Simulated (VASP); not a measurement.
# In3Se (Pm-3m) in VASP: a series of runs

The runs below take In3Se through relaxation of cell and atoms, single point, with PBE.

All numbers are computed with VASP 6.6.1; they aren't measurements. Logs are shortened: lines on timing, memory, paths and dates and some standing lists are left out, and cuts for length are marked.

## Step 1: The cell of the first run

The structure is cubic, space group Pm-3m (No. 221). The conventional cell has a = 4.800 Å, b = 4.800 Å, c = 4.800 Å, α = 90.00°, β = 90.00°, γ = 90.00°. Within 4.5 Å of Se (site symmetry m-3m) lie 12 In at 3.39 Å. In (site symmetry 4/mmm) has 4 Se at 3.39 Å and 8 In at 3.39 Å within 4.5 Å.

## Step 2: Relaxation of cell and atoms, PBE

Contents of INCAR:

```
SYSTEM = In3Se
ALGO     = Normal         ! electronic algorithm
EDIFF    = 1E-7           ! SCF threshold, eV
EDIFFG   = -0.03          ! ionic threshold
ENCUT    = 500            ! plane-wave cutoff, eV
GGA      = PE             ! functional
GGA_COMPAT= .False.      
IBRION   = 2              ! ionic algorithm
ISIF     = 3              ! what is computed and relaxed
ISMEAR   = -1             ! smearing method
LASPH    = .True.         ! aspherical terms in the spheres
LCHARG   = .False.        ! write CHGCAR
LREAL    = .False.        ! projectors in reciprocal space
LWAVE    = .False.        ! write WAVECAR
NELM     = 120            ! most SCF steps
NELMIN   = 4            
NSW      = 80             ! ionic steps
PREC     = Accurate       ! precision mode
SIGMA    = 0.1            ! smearing width, eV
```

Contents of KPOINTS:

```
k-points
0
Gamma
  4 4 4
  0 0 0
```

Contents of POSCAR:

```
In3Se
1.0
    4.8000000000      0.0000000000      0.0000000000
    0.0000000000      4.8000000000      0.0000000000
    0.0000000000      0.0000000000      4.8000000000
Se In
1 3
Direct
    0.0000000000      0.0000000000      0.0000000000
    0.0000000000      0.5000000000      0.5000000000
    0.5000000000      0.0000000000      0.5000000000
    0.5000000000      0.5000000000      0.0000000000
```

Potentials or basis: VASP PAW PBE potentials, release 64 (Se, In_d).

Launch:

```
cat potpaw_PBE.64/Se/POTCAR potpaw_PBE.64/In_d/POTCAR > POTCAR
mpirun -np 1 vasp_std > vasp.out
```

OUTCAR:

```text
SYSTEM = In3Se
   EDIFF = 1E-7
   EDIFFG = -0.03
   ENCUT = 500
   GGA = PE
   IBRION = 2
   ISIF = 3
   ISMEAR = -1
   LASPH = .True.
   LREAL = .False.
   NELM = 120
   NELMIN = 4
   NSW = 80
   PREC = Accurate

 ion  position               nearest neighbor table
   1  0.000  0.000  0.000-   2 3.39   3 3.39   4 3.39   2 3.39   3 3.39   2 3.39   4 3.39   2 3.39
                             3 3.39   4 3.39   3 3.39   4 3.39
   2  0.000  0.500  0.500-   1 3.39   3 3.39   4 3.39   1 3.39   4 3.39   1 3.39   3 3.39   1 3.39
                             3 3.39   4 3.39   4 3.39   3 3.39
   3  0.500  0.000  0.500-   1 3.39   2 3.39   4 3.39   1 3.39   4 3.39   2 3.39   4 3.39   4 3.39
                             1 3.39   2 3.39   1 3.39   2 3.39
   4  0.500  0.500  0.000-   1 3.39   2 3.39   3 3.39   2 3.39   3 3.39   1 3.39   3 3.39   3 3.39
                             1 3.39   2 3.39   2 3.39   1 3.39

  LATTYP: Found a simple cubic cell.
 ALAT       =     4.8000000000

  Lattice vectors:

 A1 = (   4.8000000000,   0.0000000000,   0.0000000000)
 A2 = (   0.0000000000,   4.8000000000,   0.0000000000)
 A3 = (   0.0000000000,   0.0000000000,   4.8000000000)

Analysis of symmetry for initial positions (statically):
=====================================================================
 Subroutine PRICEL returns:
 Original cell was already a primitive cell.

 Routine SETGRP: Setting up the symmetry group for a
 simple cubic supercell.

 Subroutine GETGRP returns: Found 48 space group operations
 (whereof 48 operations were pure point group operations)
 out of a pool of 48 trial point group operations.

The static configuration has the point symmetry O_h .

Analysis of symmetry for dynamics (positions and initial velocities):
=====================================================================
 Subroutine PRICEL returns:
 Original cell was already a primitive cell.

 Routine SETGRP: Setting up the symmetry group for a
 simple cubic supercell.

 Subroutine GETGRP returns: Found 48 space group operations
 (whereof 48 operations were pure point group operations)
 out of a pool of 48 trial point group operations.

The dynamic configuration has the point symmetry O_h .

 Subroutine INISYM returns: Found 48 space group operations
 (whereof 48 operations are pure point group operations),
 and found     1 'primitive' translations

----------------------------------------------------------------------------------------

                                     Primitive cell

  volume of cell :     110.5920

  direct lattice vectors                    reciprocal lattice vectors
     4.800000000  0.000000000  0.000000000     0.208333333  0.000000000  0.000000000
     0.000000000  4.800000000  0.000000000     0.000000000  0.208333333  0.000000000
     0.000000000  0.000000000  4.800000000     0.000000000  0.000000000  0.208333333

  length of vectors
     4.800000000  4.800000000  4.800000000     0.208333333  0.208333333  0.208333333

  position of ions in fractional coordinates (direct lattice)
     0.000000000  0.000000000  0.000000000
     0.000000000  0.500000000  0.500000000
     0.500000000  0.000000000  0.500000000
     0.500000000  0.500000000  0.000000000

  ion indices of the primitive-cell ions
   primitive index   ion index
                 1           1
                 2           2
                 3           3
                 4           4

----------------------------------------------------------------------------------------

 KPOINTS: k-points

Automatic generation of k-mesh.
 Grid dimensions read from file:
 generate k-points for:    4    4    4

 Generating k-lattice:

  Cartesian coordinates                     Fractional coordinates (reciprocal lattice)
     0.052083333  0.000000000  0.000000000     0.250000000  0.000000000  0.000000000
     0.000000000  0.052083333  0.000000000     0.000000000  0.250000000  0.000000000
     0.000000000  0.000000000  0.052083333     0.000000000  0.000000000  0.250000000

  Length of vectors
     0.052083333  0.052083333  0.052083333

  Shift w.r.t. Gamma in fractional coordinates (k-lattice)
     0.000000000  0.000000000  0.000000000

 Subroutine IBZKPT returns following result:
 ===========================================

 Found     10 irreducible k-points:

 Following reciprocal coordinates:
            Coordinates               Weight
  0.000000  0.000000  0.000000      1.000000
  0.250000  0.000000  0.000000      6.000000
  0.500000  0.000000  0.000000      3.000000
  0.250000  0.250000  0.000000     12.000000
  0.500000  0.250000  0.000000     12.000000
  0.500000  0.500000  0.000000      3.000000
  0.250000  0.250000  0.250000      8.000000
  0.500000  0.250000  0.250000     12.000000
  0.500000  0.500000  0.250000      6.000000
  0.500000  0.500000  0.500000      1.000000
   k-points           NKPTS =     10   k-points in BZ     NKDIM =     10   number of bands    NBANDS=     27
   number of dos      NEDOS =    301   number of ions     NIONS =      4
   total plane-waves  NPLWV =  46656
   dimension x,y,z NGX =    36 NGY =   36 NGZ =   36
   dimension x,y,z NGXF=    72 NGYF=   72 NGZF=   72
   ions per type =               1   3
   NGX,Y,Z   is equivalent  to a cutoff of  12.47, 12.47, 12.47 a.u.
   NGXF,Y,Z  is equivalent  to a cutoff of  24.94, 24.94, 24.94 a.u.
 SYSTEM =  In3Se
   PREC   = accura    normal or accurate (medium, high low for compatibility)
   ISTART =      0    job   : 0-new  1-cont  2-samecut
   ICHARG =      2    charge: 1-file 2-atom 10-const
   ISPIN  =      1    spin polarized calculation?
   LNONCOLLINEAR =      F non collinear calculations
   LSORBIT =      F    spin-orbit coupling
   LASPH  =      T    aspherical Exc in radial PAW
   ENCUT  =  500.0 eV  36.75 Ry    6.06 a.u.   8.75  8.75  8.75*2*pi/ulx,y,z
   NELM   =    120;   NELMIN=  4; NELMDL= -5     # of ELM steps
   EDIFF  = 0.1E-06   stopping-criterion for ELM
   LREAL  =      F    real-space projection
   EDIFFG = -.3E-01   stopping-criterion for IOM
   NSW    =     80    number of steps for IOM
   IBRION =      2    ionic relax: 0-MD 1-quasi-New 2-CG
   NFREE  =      1    steps in history (QN), initial steepest desc. (CG)
   ISIF   =      3    stress and relaxation
   ISYM   =      2    0-nonsym 1-usesym 2-fastsym
   POTIM  = 0.5000    time-step for ionic-motion
   TEBEG  =    0.0;   TEEND  =   0.0 temperature during run
   PSTRESS=    0.0 pullay stress
   NELECT =      45.0000    total number of electrons
   NUPDOWN=      -1.0000    fix difference up-down
   EMIN   =  10.00;   EMAX   =-10.00  energy-range for DOS
   EFERMI =   0.00;   METHOD = LEGACY
   ISMEAR =    -1;   SIGMA  =   0.10  broadening in eV -4-tet -1-fermi 0-gaus
   EFERMI_NEDOS =   21; number of points for ismear=-14 and -15
   IALGO  =     38    algorithm
   IMIX   =      4    mixing-type and parameters
     AMIX     =   0.40;   BMIX     =  1.00
     AMIX_MAG =   1.60;   BMIX_MAG =  1.00
  volume/ion in A,a.u.               =      27.65       186.58
  Fermi-wavevector in a.u.,A,eV,Ry     =   1.213122  2.292468 20.023213  1.471665
  Thomas-Fermi vector in A             =   2.348584
   LORBIT       =      0    0 simple, 1 ext, 2 COOP (PROOUT), +10 PAW based schemes
   GGA     = PE    functional components
   LHFCALC =     F    Hartree Fock is set to
   AEXX    =    0.0000 exact exchange contribution
   IVDW    =     0    specifies the selected vdW correction
   LEPSILON=     F    determine dielectric tensor
   LRPA    =     F    only Hartree local field effects (RPA)
 conjugate gradient relaxation of ions
 non-spin polarized calculation
  energy-cutoff  :      500.00
  volume of cell :      110.59
 maximum number of plane-waves:      2832
 NGX is ok and might be reduce to    36

 number of electron      45.0000027 magnetization

 Free energy of the ion-electron system (eV)
  ---------------------------------------------------
  ext. energy  EPLUGINS =         0.00000000
  ---------------------------------------------------
  free energy    TOTEN  =       -11.66750886 eV

  energy without entropy =      -11.61877088  energy(sigma->0) =      -11.64313987

 E-fermi :   6.0721     XC(G=0):  -9.7476

 val. band max:        6.0188315528   @ k =   0.5000   0.2500   0.2500
 cond. band min:       6.3528378156   @ k =   0.2500   0.2500   0.0000
 fundamental gap:      0.3340062628
 Fermi energy:         6.0720605545

 k-point     1 :       0.0000    0.0000    0.0000
  band No.  band energies     occupation
      1      -8.8169      2.00000
      2      -8.8148      2.00000
      3      -8.8148      2.00000
      4      -8.8148      2.00000
      5      -8.6967      2.00000
      6      -8.6967      2.00000
[... 19 lines left out ...]
     26      10.1792      0.00000
     27      10.1792      0.00000

 k-point     2 :       0.2500    0.0000    0.0000
  band No.  band energies     occupation
      1      -8.8062      2.00000
      2      -8.7684      2.00000
      3      -8.7610      2.00000
      4      -8.7610      2.00000
      5      -8.6906      2.00000
      6      -8.6630      2.00000
[... 19 lines left out ...]
     26       8.4873      0.00000
     27       9.5623      0.00000

 k-point     3 :       0.5000    0.0000    0.0000
  band No.  band energies     occupation
      1      -8.7970      2.00000
      2      -8.7030      2.00000
      3      -8.6702      2.00000
      4      -8.6479      2.00000
      5      -8.6479      2.00000
      6      -8.6112      2.00000
[... 174 lines left out ...]
      1      -8.7575      2.00000
      2      -8.7132      2.00000
      3      -8.7132      2.00000
      4      -8.7017      2.00000
      5      -8.6765      2.00000
      6      -8.6765      2.00000
[... 19 lines left out ...]
     26       8.7022      0.00000
     27      11.2864      0.00000

 k-point    10 :       0.5000    0.5000    0.5000
  band No.  band energies     occupation
      1      -8.8122      2.00000
      2      -8.7249      2.00000
      3      -8.7249      2.00000
      4      -8.7249      2.00000
      5      -8.7003      2.00000
      6      -8.7003      2.00000
[... 19 lines left out ...]
     26       9.0105      0.00000
     27      13.9398      0.00000

------------------------ aborting loop because EDIFF is reached ----------------------------------------

  FORCE on cell =-STRESS in cart. coord.  units (eV):
  Direction    XX          YY          ZZ          XY          YZ          ZX
  --------------------------------------------------------------------------------------
  -------------------------------------------------------------------------------------
  Total       -0.0250648     -0.0250648     -0.0250648      0.0000000     -0.0000000      0.0000000
  in kB       -0.3631202     -0.3631202     -0.3631202      0.0000000     -0.0000000      0.0000000
  external PRESSURE =      -0.3631202 kB  Pullay stress =       0.0000000 kB

 VOLUME and BASIS-vectors are now :
 -----------------------------------------------------------------------------
  energy-cutoff  :      500.00
  volume of cell :      110.59
      direct lattice vectors                 reciprocal lattice vectors
     4.800000000  0.000000000  0.000000000     0.208333333  0.000000000  0.000000000
     0.000000000  4.800000000  0.000000000     0.000000000  0.208333333  0.000000000
     0.000000000  0.000000000  4.800000000     0.000000000  0.000000000  0.208333333

 POSITION                                       TOTAL-FORCE (eV/Angst)
 -----------------------------------------------------------------------------------
      0.00000      0.00000      0.00000         0.000000      0.000000      0.000000
      0.00000      2.40000      2.40000         0.000000      0.000000      0.000000
      2.40000      0.00000      2.40000         0.000000      0.000000      0.000000
      2.40000      2.40000      0.00000         0.000000      0.000000      0.000000
 -----------------------------------------------------------------------------------
    total drift:                                0.000000      0.000000      0.000000

  FREE ENERGIE OF THE ION-ELECTRON SYSTEM (eV)
  ---------------------------------------------------
  free  energy   TOTEN  =       -11.6675088599 eV

  energy  without entropy=      -11.6187708827  energy(sigma->0) =      -11.64313987

 reached required accuracy - stopping structural energy minimisation
```

Run time: 32 s. Hardware: 1 thread of Intel Xeon 8481C, shared host; peak memory 0.2 GiB.

Results:

```
Free energy             : -11.6675 eV
Pressure after relaxing : 0.0 GPa
Band gap on the k mesh  : zero (an odd number of electrons rules out a gap without spin polarisation)
```

Final structure:
```
Se In
1.0
     4.80000    0.00000    0.00000
     0.00000    4.80000    0.00000
     0.00000    0.00000    4.80000
Se In
1 3
Cartesian
  0.0000 0.0000 0.0000
  0.0000 2.4000 2.4000
  2.4000 0.0000 2.4000
  2.4000 2.4000 0.0000
```

Caveat: the relaxation stopped at its first step, so nothing moved; spin-orbit coupling is left out, which moves the levels of the heavy elements.

## Step 3: Relaxation of cell and atoms, PBE

Contents of INCAR:

```
ALGO = Normal ; EDIFF = 1E-7
EDIFFG = -0.03 ; ENCUT = 500
GGA = PE ; GGA_COMPAT = False
IBRION = 2 ; ISIF = 3
ISMEAR = -1 ; LASPH = True
LCHARG = False ; LREAL = False
LWAVE = False ; NELM = 120
NELMIN = 4 ; NSW = 80
PREC = Accurate ; SIGMA = 0.1
```

Contents of KPOINTS:

```
k-points
0
Gamma
  4 4 4
```

POSCAR is that of step 2.

Potentials or basis: VASP PAW PBE potentials, release 64 (Se, In_d).

Launch:

```
cat potpaw_PBE.64/Se/POTCAR potpaw_PBE.64/In_d/POTCAR > POTCAR
mpirun -np 1 vasp_std > vasp.out
```

Wall time 25 s (1 thread of Intel Xeon (Emerald Rapids), shared host); peak memory 0.2 GiB.

Results (log left out):

```yaml
Free_energy: -11.6675 eV
Pressure_after_relaxing: 0.0 GPa
Band_gap_on_the_k_mesh: zero (an odd number of electrons rules out a gap without spin polarisation)
```

Final structure:
```cif
data_structure
_symmetry_space_group_name_H-M 'P 1'
_symmetry_Int_Tables_number 1
_cell_length_a 4.8000
_cell_length_b 4.8000
_cell_length_c 4.8000
_cell_angle_alpha 90.000
_cell_angle_beta 90.000
_cell_angle_gamma 90.000
_cell_volume 110.59
loop_
_atom_site_label
_atom_site_type_symbol
_atom_site_fract_x
_atom_site_fract_y
_atom_site_fract_z
_atom_site_occupancy
Se1 Se 0.00000 0.00000 0.00000 1
In1 In 0.00000 0.50000 0.50000 1
In2 In 0.50000 0.00000 0.50000 1
In3 In 0.50000 0.50000 0.00000 1
```

Levels at points of the mesh, in eV from the Fermi level:
| k point | band 20 | band 21 | band 22 | band 23 | band 24 | band 25 | band 26 | band 27 |
| --- | --- | --- | --- | --- | --- | --- | --- | --- |
| (0.00, 0.00, 0.00) | -3.33 | -2.32 | -2.32 | 1.05 | 1.05 | 1.05 | 4.11 | 4.11 |
| (0.50, 0.00, 0.00) | -2.51 | -1.77 | -1.11 | -0.18 | -0.18 | 1.32 | 3.64 | 3.68 |
| (0.50, 0.50, 0.00) | -2.01 | -0.92 | -0.77 | -0.77 | 1.29 | 1.70 | 1.70 | 1.78 |
| (0.50, 0.50, 0.50) | -4.23 | -4.23 | -4.23 | -3.29 | 2.94 | 2.94 | 2.94 | 7.87 |

Caveat: the relaxation stopped at its first step, so nothing moved; spin-orbit coupling is left out, which moves the levels of the heavy elements.

## Step 4: Single point, PBE

This run uses another cell than the first one, of 53.01 Å³/atom.

Contents of INCAR:

```
SYSTEM = In3Se
PREC = Accurate
ENCUT = 500
EDIFF = 1E-6
ISMEAR = -1
SIGMA = 0.1
LREAL = .False.
LASPH = .True.
NELM = 120
ALGO = Normal
ISIF = 2
LWAVE = .False.
LCHARG = .False.
GGA = PE
NBANDS = 30
GGA_COMPAT = .False.
```

Contents of KPOINTS:

```
regular mesh
0
Gamma
  4 4 4
  0 0 0
```

Contents of POSCAR:

```
In3Se
1.0
    5.9630928476      0.0000000000      0.0000000000
    0.0000000000      5.9630928476      0.0000000000
    0.0000000000      0.0000000000      5.9630928476
Se In
1 3
Direct
    0.0000000000      0.0000000000      0.0000000000
    0.5000000000      0.0000000000      0.0000000000
    0.0000000000      0.0000000000      0.5000000000
    0.0000000000      0.5000000000      0.0000000000
```

Launch:

```
cat potpaw_PBE.64/Se/POTCAR potpaw_PBE.64/In_d/POTCAR > POTCAR
mpirun -np 1 vasp_std > vasp.out
```

It took 1.8 min on 1 thread of Intel Xeon 8481C, shared host; peak memory 0.33 GiB.

It converged, with:

```yaml
Free_energy: -9.5912 eV
Pressure: 0.0 GPa
Band_gap_on_the_k_mesh: zero (an odd number of electrons rules out a gap without spin polarisation)
```

Levels at points of the mesh, in eV from the Fermi level:
```
           k point  band 19  band 20  band 21  band 22  band 23  band 24  band 25  band 26
(0.00, 0.00, 0.00)    -3.80    -3.71    -3.71    -3.71     1.73     1.73     1.73     2.45
(0.50, 0.00, 0.00)    -3.73    -3.59    -3.59    -0.17     0.99     1.20     1.20     1.54
(0.50, 0.50, 0.00)    -4.04    -3.48    -0.75    -0.07    -0.07     1.34     1.34     1.41
(0.50, 0.50, 0.50)    -5.49    -0.57    -0.57    -0.57     0.01     0.01     0.01     1.67
```

Caveat: spin-orbit coupling is left out, which moves the levels of the heavy elements.

## Step 5: Single point, PBE

This run uses another cell than the first one, of 53.01 Å³/atom.

Contents of INCAR:

```
PREC = Accurate ; ENCUT = 500
EDIFF = 1E-6 ; ISMEAR = -1
SIGMA = 0.1 ; LREAL = False
LASPH = True ; NELM = 120
ALGO = Normal ; ISIF = 2
LWAVE = False ; LCHARG = False
GGA = PE ; NBANDS = 30
GGA_COMPAT = False
```

Contents of KPOINTS:

```
Automatic mesh
0
Gamma
  4 4 4
```

POSCAR is that of step 4.

Launch:

```
cat potpaw_PBE.64/Se/POTCAR potpaw_PBE.64/In_d/POTCAR > POTCAR
mpirun -np 1 vasp_std > vasp.out
```

It took 85 s on 1 thread of Intel Xeon (Emerald Rapids), shared host; peak memory 0.33 GiB.

The run converged. Its results:

* Free energy: -9.5912 eV
* Pressure: 0.0 GPa
* Band gap on the k mesh: zero (an odd number of electrons rules out a gap without spin polarisation)

Levels at points of the mesh, in eV from the Fermi level:
| k point | band 18 | band 19 | band 20 | band 21 | band 22 | band 23 | band 24 | band 25 | band 26 | band 27 |
| --- | --- | --- | --- | --- | --- | --- | --- | --- | --- | --- |
| (0.00, 0.00, 0.00) | -3.80 | -3.80 | -3.71 | -3.71 | -3.71 | 1.73 | 1.73 | 1.73 | 2.45 | 2.45 |
| (0.50, 0.00, 0.00) | -4.42 | -3.73 | -3.59 | -3.59 | -0.17 | 0.99 | 1.20 | 1.20 | 1.54 | 2.15 |
| (0.50, 0.50, 0.00) | -5.60 | -4.04 | -3.48 | -0.75 | -0.07 | -0.07 | 1.34 | 1.34 | 1.41 | 1.41 |
| (0.50, 0.50, 0.50) | -5.49 | -5.49 | -0.57 | -0.57 | -0.57 | 0.01 | 0.01 | 0.01 | 1.67 | 3.00 |

Caveat: spin-orbit coupling is left out, which moves the levels of the heavy elements.

The gap in the log of VASP goes by the Fermi energy; the results here count the filled bands.